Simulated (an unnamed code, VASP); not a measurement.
**One calculation of Al3GaN4, two programs**

File INCAR:

```
PREC = Accurate
ENCUT = 520
EDIFF = 1E-6
ISMEAR = 0
SIGMA = 0.1
LREAL = F
LASPH = T
NELM = 60
ALGO = Normal
ISIF = 2
LWAVE = F
LCHARG = F
GGA = PE
NBANDS = 31
```

File KPOINTS:

```
Automatic mesh
0
Gamma
  6 6 2
```

File POSCAR:

```
Al3GaN4
1.0
    3.3522266300      0.0000000000      0.0000000000
    0.0000000000      3.3522266300      0.0000000000
    0.0000000000      0.0000000000      9.4815287300
Al Ga N
3 1 4
Direct
    0.5000000000      0.5000000000      0.2500000000
    0.0000000000      0.0000000000      0.5000000000
    0.5000000000      0.5000000000      0.7500000000
    0.0000000000      0.0000000000      0.0000000000
    0.0000000000      0.0000000000      0.2500000000
    0.5000000000      0.5000000000      0.5000000000
    0.0000000000      0.0000000000      0.7500000000
    0.5000000000      0.5000000000      0.0000000000
```

Input for the unnamed code:

```yaml
crystal:
  lattice:
    - [3.35222663, 0.0, 0.0]
    - [0.0, 3.35222663, 0.0]
    - [0.0, 0.0, 9.48152873]
  atoms:
    - { symbol: Al, position: [0.5, 0.5, 0.25] }
    - { symbol: Al, position: [0.0, 0.0, 0.5] }
    - { symbol: Al, position: [0.5, 0.5, 0.75] }
    - { symbol: Ga, position: [0.0, 0.0, 0.0] }
    - { symbol: "N", position: [0.0, 0.0, 0.25] }
    - { symbol: "N", position: [0.5, 0.5, 0.5] }
    - { symbol: "N", position: [0.0, 0.0, 0.75] }
    - { symbol: "N", position: [0.5, 0.5, 0.0] }
basis:
  ecutwfc: 420
kpoints:
  mp_grid: { grid: [6, 6, 2] }
hamiltonian:
  xc: pbe
scf:
  occupations: { method: gaussian, width: 0.1 }
  lower_state_search: "off"
output:
  forces: true
  stress: true
  eigenvalues: true
```

Alike in both runs: task single point; functional PBE; k mesh 6 × 6 × 2; occupations gaussian, width 0.1 eV; no spin polarisation.

|  | VASP | unnamed code |
| --- | --- | --- |
| version | VASP 6.6.1 | unnamed code |
| potentials or method | VASP PAW PBE potentials, release 64 (Al, Ga_d, N), cutoff 520 eV | scalar-relativistic, plane waves, PAW |
| valence electrons in the cell | 42 | 42 |

The unnamed code gave:

```
gap on the k mesh at the Fermi level (eV) : none
rms of the force components (eV/Å)        : 0.121
```

Question: Which values does VASP return?

Answer: gap on the k mesh at the Fermi level (eV): none; rms of the force components (eV/Å): 0.123.

Atom by atom the forces differ by 0.003 eV/Å (rms over components). A gap of «none» marks a metal or a gap that the smearing closes.

How long it took:

- unnamed code: 4 s of wall time on 1 thread of an Intel Xeon at 2.7 GHz, started by `dft run input.yaml --threads 1 --pin off --max-ram 2560MiB --backend cpu --events-out ev --progress --plain --runs-dir out`.

Each time is that of a single run on a shared host, so it is rough. A run may also have computed things that aren't shown. The unnamed code was a development build. These times show the scale of the cost.
